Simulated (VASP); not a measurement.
Runs of VASP 6.6.1 on Si. The structure is that of space group P6/mmm (No. 191), or close to it. The cells are those of the table. This isn't the form of Si at room conditions, which is diamond.

```csv
task,cell,gap on the mesh (eV),pressure (GPa)
single point,"a = 2.509, b = 2.509, c = 2.411 Å, angles 90.0, 90.0, 120.0°, 1 atom",none,19.9
single point,"a = 2.559, b = 2.559, c = 2.456 Å, angles 90.0, 90.0, 120.0°, 1 atom",none,9.9
relaxation of cell and atoms,"relaxed to 20 GPa from a = 2.527, b = 2.527, c = 2.373 Å, angles 90.0, 90.0, 120.0°, 1 atom",none,20.0
single point,"a = 2.629, b = 2.629, c = 2.518 Å, angles 90.0, 90.0, 120.0°, 1 atom",none,(a)
relaxation of cell and atoms,"relaxed to 40 GPa from a = 2.527, b = 2.527, c = 2.373 Å, angles 90.0, 90.0, 120.0°, 1 atom",none,40.0
```

Alike in all rows: level PBE; potentials or basis VASP PAW PBE potentials, release 64 (Si); no spin polarisation; k mesh 12 × 12 × 12; cutoff (eV) 500; smearing methfessel-paxton 0.05 eV.

Fill in the values left out.

(a) 0.0.

Caveats: the cell stands under pressure (at least some runs); the cell is relaxed towards a set pressure, so the run minimises the enthalpy, not the energy (at least some runs).

A gap of «none» marks levels without a gap at the run's occupations.

Wall time of the runs: PBE single point (3 runs), 6 to 7.1 s each; PBE cell relaxation (2 runs), 26 to 30 s each. They ran on one MPI rank of Intel Xeon Platinum 8259CL (Skylake/Cascade Lake). Launch command: `mpirun -np 1 vasp_std > vasp.out`. This isn't a like-for-like benchmark. The hosts were shared with other jobs, which can slow a run.
